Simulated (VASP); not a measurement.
# LiMg32O32 (a cell with a defect) in VASP: single point with PBEsol

Aim: the single point of LiMg32O32 (a cell with a defect) with PBEsol.

Everything below comes from runs of VASP 6.6.1. Logs are shortened: lines on timing, memory, paths and dates and some standing lists are left out, and cuts for length are marked.

## (1) The cell of the first run

The cell holds a defect, 65 atoms: a = 8.429 Å, b = 8.429 Å, c = 8.429 Å, α = 90.00°, β = 90.00°, γ = 90.00°.

## (2) Single point, PBEsol

Contents of INCAR:

```
SYSTEM = LiMg32O32
PREC     = Accurate       ! precision mode
ENCUT    = 520            ! plane-wave cutoff, eV
EDIFF    = 1E-6           ! SCF threshold, eV
ISMEAR   = -1             ! smearing method
SIGMA    = 0.05           ! smearing width, eV
LREAL    = Auto         
LASPH    = .TRUE.         ! aspherical terms in the spheres
NELM     = 60             ! most SCF steps
ALGO     = Normal         ! electronic algorithm
ISIF     = 2              ! what is computed and relaxed
LWAVE    = .FALSE.        ! write WAVECAR
LCHARG   = .FALSE.        ! write CHGCAR
GGA      = PS             ! functional
NBANDS   = 168            ! bands
NELECT   = 258.0        
ISYM     = 0
```

Contents of KPOINTS:

```
Automatic mesh
0
Gamma
  1 1 1
  0.25 0.25 0.25
```

Contents of POSCAR:

```
LiMg32O32
1.0
    8.4288080000      0.0000000000      0.0000000000
    0.0000000000      8.4288080000      0.0000000000
    0.0000000000      0.0000000000      8.4288080000
O Mg Li
32 32 1
Direct
    0.2507960000      0.0005870000      0.0002510000
    0.2492490000      0.9972090000      0.5006730000
    0.2492560000      0.5009960000      0.9968770000
    0.2531870000      0.4969890000      0.4966460000
    0.7503870000      0.9998540000      0.9995360000
    0.7496610000      0.0006100000      0.4991640000
    0.7496700000      0.4995030000      0.0002780000
    0.7530810000      0.5010210000      0.5006890000
    0.0010050000      0.2503700000      0.0002450000
    0.9976050000      0.2488090000      0.5006900000
    0.0002950000      0.7499550000      0.9995400000
    0.0010290000      0.7492580000      0.4991770000
    0.5014360000      0.2488270000      0.9968800000
    0.4974140000      0.2527990000      0.4966090000
    0.4999270000      0.7492500000      0.0002740000
    0.5014340000      0.7526350000      0.5006920000
    0.0010080000      0.0005730000      0.2500550000
    0.0002830000      0.9998640000      0.7496370000
    0.9976330000      0.5009980000      0.2484950000
    0.0010300000      0.4994970000      0.7489230000
    0.5014180000      0.9971970000      0.2484940000
    0.4999340000      0.0006130000      0.7489180000
    0.4973960000      0.4969730000      0.2524750000
    0.5014330000      0.5010100000      0.7522960000
    0.2532480000      0.2528210000      0.2524780000
    0.2492610000      0.2488280000      0.7522930000
    0.2492560000      0.7526270000      0.2485000000
    0.2508100000      0.7492450000      0.7489020000
    0.7530600000      0.2488300000      0.2484890000
    0.7496460000      0.2503810000      0.7489080000
    0.7496620000      0.7492360000      0.2500570000
    0.7503860000      0.7499600000      0.7496380000
    0.0002230000      0.9997870000      0.9994640000
    0.9974480000      0.9970170000      0.5001360000
    0.9974580000      0.5004540000      0.9967120000
    0.0003670000      0.5000320000      0.4996960000
    0.5008880000      0.9970450000      0.9967090000
    0.5004480000      0.9999670000      0.4997040000
    0.5004540000      0.5000180000      0.9996240000
    0.5172720000      0.5168130000      0.5164570000
    0.2502180000      0.2498010000      0.9996290000
    0.2334820000      0.2331060000      0.5163840000
    0.2498000000      0.7528080000      0.9967050000
    0.2502300000      0.7498640000      0.4997090000
    0.7532230000      0.2493680000      0.9967090000
    0.7502900000      0.2498090000      0.4997060000
    0.7504800000      0.7500520000      0.9994770000
    0.7532690000      0.7528390000      0.5001550000
    0.2502180000      0.9999360000      0.2494830000
    0.2497920000      0.9970390000      0.7524570000
    0.2335170000      0.5167170000      0.2327510000
    0.2502240000      0.5000480000      0.7495440000
    0.7532160000      0.9970290000      0.2490510000
    0.7504660000      0.9998170000      0.7497220000
    0.7503090000      0.5000300000      0.2494660000
    0.7532660000      0.5004670000      0.7525240000
    0.0003690000      0.2497900000      0.2494730000
    0.9974580000      0.2493750000      0.7524760000
    0.9974510000      0.7527870000      0.2490460000
    0.0002250000      0.7500360000      0.7497250000
    0.5171340000      0.2331070000      0.2327890000
    0.5004540000      0.2498230000      0.7495470000
    0.5004700000      0.7498680000      0.2494740000
    0.5009020000      0.7528240000      0.7525130000
    0.3753440000      0.3749620000      0.3746220000
```

Potentials or basis: VASP PAW PBE potentials, release 64 (O, Mg, Li_sv).

Launch:

```console
cat potpaw_PBE.64/O/POTCAR potpaw_PBE.64/Mg/POTCAR potpaw_PBE.64/Li_sv/POTCAR > POTCAR
mpirun -np 1 vasp_std > vasp.out
```

OUTCAR:

```text
SYSTEM = LiMg32O32
   PREC = Accurate
   ENCUT = 520
   EDIFF = 1E-6
   ISMEAR = -1
   LREAL = Auto
   LASPH = .TRUE.
   NELM = 60
   ISIF = 2
   GGA = PS
   NELECT = 258.0
   ISYM = 0

 ion  position               nearest neighbor table
   1  0.251  0.001  0.000-  43 2.09  50 2.09  41 2.10  49 2.10  37 2.11  33 2.11
   2  0.249  0.997  0.501-  42 2.00  44 2.08  49 2.12  38 2.12  50 2.12  34 2.12
   3  0.249  0.501  0.997-  51 2.00  52 2.08  41 2.12  39 2.12  35 2.12  43 2.12
   4  0.253  0.497  0.497-  65 1.78  36 2.13  44 2.13  52 2.13  42 2.24  51 2.24  40 2.24
   5  0.750  1.000  1.000-  37 2.10  45 2.10  53 2.10  47 2.11  54 2.11  33 2.11
   6  0.750  0.001  0.499-  48 2.09  34 2.09  46 2.10  38 2.10  53 2.11  54 2.11
   7  0.750  0.500  0.000-  56 2.09  35 2.09  55 2.10  39 2.10  45 2.11  47 2.11
   8  0.753  0.501  0.501-  40 2.00  36 2.08  46 2.12  55 2.12  48 2.12  56 2.12
   9  0.001  0.250  0.000-  58 2.09  45 2.09  41 2.10  57 2.10  35 2.11  33 2.11
  10  0.998  0.249  0.501-  42 2.00  46 2.08  57 2.12  36 2.12  58 2.12  34 2.12
  11  0.000  0.750  1.000-  35 2.10  43 2.10  59 2.10  60 2.11  47 2.11  33 2.11
  12  0.001  0.749  0.499-  34 2.09  48 2.09  44 2.10  36 2.10  59 2.11  60 2.11
  13  0.501  0.249  0.997-  61 2.00  62 2.08  39 2.12  41 2.12  37 2.12  45 2.12
  14  0.497  0.253  0.497-  65 1.78  38 2.13  46 2.13  62 2.13  61 2.24  42 2.24  40 2.24
  15  0.500  0.749  0.000-  64 2.09  37 2.09  63 2.10  39 2.10  43 2.11  47 2.11
  16  0.501  0.753  0.501-  40 2.00  38 2.08  44 2.12  63 2.12  64 2.12  48 2.12
  17  0.001  0.001  0.250-  59 2.09  53 2.09  49 2.10  57 2.10  34 2.11  33 2.11
[... 66 lines left out ...]
                            56 2.95  35 2.95  54 2.96  33 2.96  41 2.98  46 2.98  36 3.00  52 3.00
  59  0.997  0.753  0.249-  17 2.09  31 2.09  11 2.10  12 2.11  19 2.12  27 2.12  51 2.82  53 2.91
                            48 2.95  34 2.95  47 2.96  33 2.96  55 2.98  49 2.98  36 3.00  44 3.00
  60  0.000  0.750  0.750-  11 2.11  18 2.11  32 2.11  20 2.11  12 2.11  28 2.11  48 2.96  56 2.96
                            43 2.96  35 2.96  50 2.96  34 2.96  33 2.98  47 2.98  54 2.98  52 2.98
  61  0.517  0.233  0.233-  13 2.00  21 2.00  29 2.00  65 2.07  14 2.24  23 2.24  25 2.24  37 2.82
                            53 2.82  45 2.82  38 2.99  46 2.99  39 2.99  41 2.99  49 2.99  55 2.99
  62  0.500  0.250  0.750-  13 2.08  30 2.10  22 2.10  24 2.12  26 2.12  14 2.13  46 2.98  38 2.98
                            45 2.98  37 2.98  54 2.98  39 2.98  41 2.98  52 2.98  40 2.99  42 2.99
  63  0.500  0.750  0.249-  21 2.08  31 2.10  15 2.10  27 2.12  16 2.12  23 2.13  55 2.98  39 2.98
                            53 2.98  37 2.98  47 2.98  49 2.98  38 2.98  44 2.98  40 2.99  51 2.99
  64  0.501  0.753  0.753-  15 2.09  22 2.09  32 2.10  28 2.11  24 2.12  16 2.12  40 2.82  37 2.91
                            43 2.95  50 2.95  47 2.96  54 2.96  39 2.98  38 2.98  52 3.00  44 3.00
  65  0.375  0.375  0.375-   4 1.78  23 1.78  14 1.78  25 1.78  51 2.07  61 2.07  42 2.07  40 2.07

IMPORTANT INFORMATION: All symmetrisations will be switched off!
NOSYMM: (Re-)initialisation of all symmetry stuff for point group C_1.

----------------------------------------------------------------------------------------

                                     Primitive cell

  volume of cell :     598.8230

  direct lattice vectors                    reciprocal lattice vectors
     8.428808000  0.000000000  0.000000000     0.118640738  0.000000000  0.000000000
     0.000000000  8.428808000  0.000000000     0.000000000  0.118640738  0.000000000
     0.000000000  0.000000000  8.428808000     0.000000000  0.000000000  0.118640738

  length of vectors
     8.428808000  8.428808000  8.428808000     0.118640738  0.118640738  0.118640738

  position of ions in fractional coordinates (direct lattice)
     0.250796000  0.000587000  0.000251000
     0.249249000  0.997209000  0.500673000
     0.249256000  0.500996000  0.996877000
     0.253187000  0.496989000  0.496646000
     0.750387000  0.999854000  0.999536000
     0.749661000  0.000610000  0.499164000
[... 57 lines left out ...]
     0.500902000  0.752824000  0.752513000
     0.375344000  0.374962000  0.374622000

  ion indices of the primitive-cell ions
   primitive index   ion index
                 1           1
                 2           2
                 3           3
                 4           4
                 5           5
                 6           6
[... 57 lines left out ...]
                64          64
[... 31 lines left out ...]
 -0.250000  0.250000  0.250000      2.000000
 -0.250000 -0.250000  0.250000      2.000000
  0.250000 -0.250000  0.250000      2.000000
   k-points           NKPTS =      4   k-points in BZ     NKDIM =      4   number of bands    NBANDS=    168
   number of dos      NEDOS =    301   number of ions     NIONS =     65
   total plane-waves  NPLWV = 262144
   dimension x,y,z NGX =    64 NGY =   64 NGZ =   64
   dimension x,y,z NGXF=   128 NGYF=  128 NGZF=  128
   ions per type =              32  32   1
   NGX,Y,Z   is equivalent  to a cutoff of  12.62, 12.62, 12.62 a.u.
   NGXF,Y,Z  is equivalent  to a cutoff of  25.25, 25.25, 25.25 a.u.
 SYSTEM =  LiMg32O32
   PREC   = accura    normal or accurate (medium, high low for compatibility)
   ISTART =      0    job   : 0-new  1-cont  2-samecut
   ICHARG =      2    charge: 1-file 2-atom 10-const
   ISPIN  =      1    spin polarized calculation?
   LNONCOLLINEAR =      F non collinear calculations
   LSORBIT =      F    spin-orbit coupling
   LASPH  =      T    aspherical Exc in radial PAW
   ENCUT  =  520.0 eV  38.22 Ry    6.18 a.u.  15.67 15.67 15.67*2*pi/ulx,y,z
   NELM   =     60;   NELMIN=  2; NELMDL= -5     # of ELM steps
   EDIFF  = 0.1E-05   stopping-criterion for ELM
   LREAL  =      T    real-space projection
   EDIFFG = 0.1E-04   stopping-criterion for IOM
   NSW    =      0    number of steps for IOM
   IBRION =     -1    ionic relax: 0-MD 1-quasi-New 2-CG
   NFREE  =      0    steps in history (QN), initial steepest desc. (CG)
   ISIF   =      2    stress and relaxation
   ISYM   =      0    0-nonsym 1-usesym 2-fastsym
   POTIM  = 0.5000    time-step for ionic-motion
   TEBEG  =    0.0;   TEEND  =   0.0 temperature during run
   PSTRESS=    0.0 pullay stress
   NELECT =     258.0000    total number of electrons
   NUPDOWN=      -1.0000    fix difference up-down
   EMIN   =  10.00;   EMAX   =-10.00  energy-range for DOS
   EFERMI =   0.00;   METHOD = LEGACY
   ISMEAR =    -1;   SIGMA  =   0.05  broadening in eV -4-tet -1-fermi 0-gaus
   EFERMI_NEDOS =   21; number of points for ismear=-14 and -15
   IALGO  =     38    algorithm
   IMIX   =      4    mixing-type and parameters
     AMIX     =   0.40;   BMIX     =  1.00
     AMIX_MAG =   1.60;   BMIX_MAG =  1.00
  volume/ion in A,a.u.               =       9.21        62.17
  Fermi-wavevector in a.u.,A,eV,Ry     =   1.236465  2.336580 20.801216  1.528846
  Thomas-Fermi vector in A             =   2.371073
   LORBIT       =      0    0 simple, 1 ext, 2 COOP (PROOUT), +10 PAW based schemes
   GGA     = PS    functional components
   LHFCALC =     F    Hartree Fock is set to
   AEXX    =    0.0000 exact exchange contribution
   IVDW    =     0    specifies the selected vdW correction
   LEPSILON=     F    determine dielectric tensor
   LRPA    =     F    only Hartree local field effects (RPA)
 non-spin polarized calculation
  energy-cutoff  :      520.00
  volume of cell :      598.82
 maximum number of plane-waves:     16125
 NGX is ok and might be reduce to    64

 number of electron     257.9999952 magnetization

 Free energy of the ion-electron system (eV)
  ---------------------------------------------------
  ext. energy  EPLUGINS =         0.00000000
  ---------------------------------------------------
  free energy    TOTEN  =      -405.94479537 eV

  energy without entropy =     -405.94479537  energy(sigma->0) =     -405.94479537

 E-fermi :   4.3777     XC(G=0): -11.3178

 val. band max:        3.0081971100   @ k =  -0.2500   0.2500   0.2500
 cond. band min:       8.6695031594   @ k =  -0.2500   0.2500   0.2500
 fundamental gap:      5.6613060494
 Fermi energy:         4.3777456424

 k-point     1 :       0.2500    0.2500    0.2500
  band No.  band energies     occupation
      1     -39.7527      2.00000
      2     -13.9096      2.00000
      3     -13.5426      2.00000
      4     -13.5425      2.00000
      5     -13.4996      2.00000
      6     -13.2254      2.00000
[... 565 lines left out ...]
    140      11.5414      0.00000
    141      12.0107      0.00000
 [bands above 141 left out]

------------------------ aborting loop because EDIFF is reached ----------------------------------------

  FORCE on cell =-STRESS in cart. coord.  units (eV):
  Direction    XX          YY          ZZ          XY          YZ          ZX
  --------------------------------------------------------------------------------------
  -------------------------------------------------------------------------------------
  Total       -1.1159912     -1.1094012     -1.1310133     -0.0099489      0.0007841      0.0096585
  in kB       -2.9858835     -2.9682517     -3.0260757     -0.0266186      0.0020979      0.0258419
  external PRESSURE =      -2.9934037 kB  Pullay stress =       0.0000000 kB

 VOLUME and BASIS-vectors are now :
 -----------------------------------------------------------------------------
  energy-cutoff  :      520.00
  volume of cell :      598.82
      direct lattice vectors                 reciprocal lattice vectors
     8.428808000  0.000000000  0.000000000     0.118640738  0.000000000  0.000000000
     0.000000000  8.428808000  0.000000000     0.000000000  0.118640738  0.000000000
     0.000000000  0.000000000  8.428808000     0.000000000  0.000000000  0.118640738

 POSITION                                       TOTAL-FORCE (eV/Angst)
 -----------------------------------------------------------------------------------
      2.11391      0.00495      0.00212         0.002572      0.007763      0.007446
      2.10087      8.40528      4.22008         0.000608     -0.006019     -0.000447
      2.10093      4.22280      8.40248         0.001675     -0.000543     -0.005565
      2.13406      4.18902      4.18613        -0.017694      0.022319      0.023809
      6.32487      8.42758      8.42490         0.004237      0.001409     -0.001890
      6.31875      0.00514      4.20736        -0.007575      0.005947     -0.006020
[... 57 lines left out ...]
      4.22201      6.34541      6.34279        -0.002922     -0.003835     -0.005258
      3.16370      3.16048      3.15762         0.000300     -0.000142     -0.000114
 -----------------------------------------------------------------------------------
    total drift:                                0.021905     -0.014873     -0.017299

  FREE ENERGIE OF THE ION-ELECTRON SYSTEM (eV)
  ---------------------------------------------------
  free  energy   TOTEN  =      -405.9447953668 eV

  energy  without entropy=     -405.9447953668  energy(sigma->0) =     -405.94479537
```

Wall time 12 min (1 thread of AMD EPYC 7R13 (Zen 3), shared host); peak memory 0.68 GiB.

Results:

| Item | Value |
| --- | --- |
| Free energy | -405.9448 eV |
| Largest force | 0.038 eV/Å |

Forces on the atoms (eV/Å):
```
O    0.003  0.008  0.007
O    0.001 -0.006  0.000
O    0.002 -0.001 -0.006
O   -0.018  0.022  0.024
O    0.004  0.001 -0.002
O   -0.008  0.006 -0.006
O   -0.007 -0.006  0.006
O    0.005 -0.002 -0.003
O    0.010  0.001  0.008
O   -0.007  0.003 -0.003
O    0.002  0.001 -0.001
O    0.007 -0.009 -0.005
O   -0.001  0.001 -0.005
O    0.021 -0.017  0.025
O   -0.002 -0.011  0.006
O   -0.002  0.006 -0.002
O    0.010  0.009 -0.002
O    0.002  0.000  0.000
O   -0.007 -0.002  0.000
O    0.008 -0.003 -0.008
O    0.000 -0.006  0.002
O   -0.004  0.007 -0.009
O    0.023  0.024 -0.017
O    0.001 -0.002  0.007
O   -0.020 -0.019 -0.017
O    0.001  0.001  0.007
O    0.001  0.004  0.002
O    0.001 -0.007 -0.006
O    0.004  0.001  0.002
O   -0.005  0.002 -0.007
O   -0.006 -0.010 -0.001
O    0.002  0.001 -0.001
Mg   0.002  0.004  0.004
Mg   0.004  0.006 -0.001
Mg   0.004 -0.001  0.004
Mg  -0.005  0.002  0.003
Mg  -0.003  0.003  0.003
Mg   0.001 -0.006  0.003
Mg   0.001  0.003 -0.005
Mg  -0.010 -0.007 -0.005
Mg  -0.001 -0.002 -0.006
Mg   0.002  0.000  0.001
Mg   0.003 -0.003  0.004
Mg  -0.002  0.007  0.001
Mg  -0.003  0.003  0.003
Mg   0.006 -0.002  0.002
Mg  -0.005 -0.003  0.003
Mg  -0.006 -0.003 -0.002
Mg  -0.001 -0.005 -0.001
Mg   0.003  0.004 -0.003
Mg   0.001  0.001  0.003
Mg  -0.002  0.001  0.006
Mg  -0.004  0.004  0.003
Mg  -0.004  0.002 -0.003
Mg   0.004  0.002  0.000
Mg  -0.006 -0.001 -0.005
Mg  -0.006 -0.001 -0.001
Mg   0.004  0.003 -0.005
Mg   0.005 -0.003  0.003
Mg   0.003 -0.002 -0.003
Mg   0.000  0.000  0.000
Mg   0.000 -0.003  0.006
Mg   0.000  0.007 -0.001
Mg  -0.003 -0.004 -0.005
Li   0.000  0.000  0.000
```

Caveat: the cell carries a net charge on a neutralising background, which shifts energy and pressure; the cell is charged against a uniform background, so pressure and absolute levels hang on convention; the cutoff is under 1.25 times the usual one of these potentials, so pressure, stress and relaxed cells hold a basis-set (Pulay) error; the PAW data sets were made with another functional, which shifts forces and pressure a little.
